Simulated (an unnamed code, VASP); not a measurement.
## Two plane-wave programs on Sn

```
CELL_PARAMETERS angstrom
-1.77520 1.82559 2.21191
1.77520 -1.82559 2.21191
1.77520 1.82559 -2.21191
ATOMIC_POSITIONS crystal
Sn 0.00000 0.00000 0.00000
```

Alike in both runs: task single point; functional RPBE; k mesh 22 × 22 × 22; occupations gaussian, width 0.15 eV; no spin polarisation.

|  | VASP | unnamed code |
| --- | --- | --- |
| version | VASP 6.6.1 | unnamed code |
| potentials or method | VASP PAW PBE potentials, release 64 (Sn_d) | scalar-relativistic, plane waves, PAW |
| plane-wave cutoff (eV) | 500 | 420 |
| valence electrons in the cell | 14 | 14 |

```csv
,VASP,unnamed code,unnamed code less VASP
gap on the k mesh at the Fermi level (eV),none,none,-
pressure (GPa),0.1,0.1,+0.05
"traceless stress, the component that is largest in VASP (GPa)",-0.28,-0.28,-0.003
```

VASP's potentials were made for PBE, not for RPBE. A gap of «none» marks a metal or a gap that the smearing closes. With one functional, cell and mesh, what is left measures potentials, basis and numerics.

Cost of the runs:

- unnamed code: 12 s of wall time on 1 thread of an Intel Xeon 6975P-C (Granite Rapids), started by `dft run input.yaml --threads 1 --pin off --max-ram 2560MiB --backend cpu --events-out ev --progress --plain --runs-dir out`.

Each time is that of a single run on a shared host, so it is rough. A run may also have computed things that aren't shown. The unnamed code was a development build.
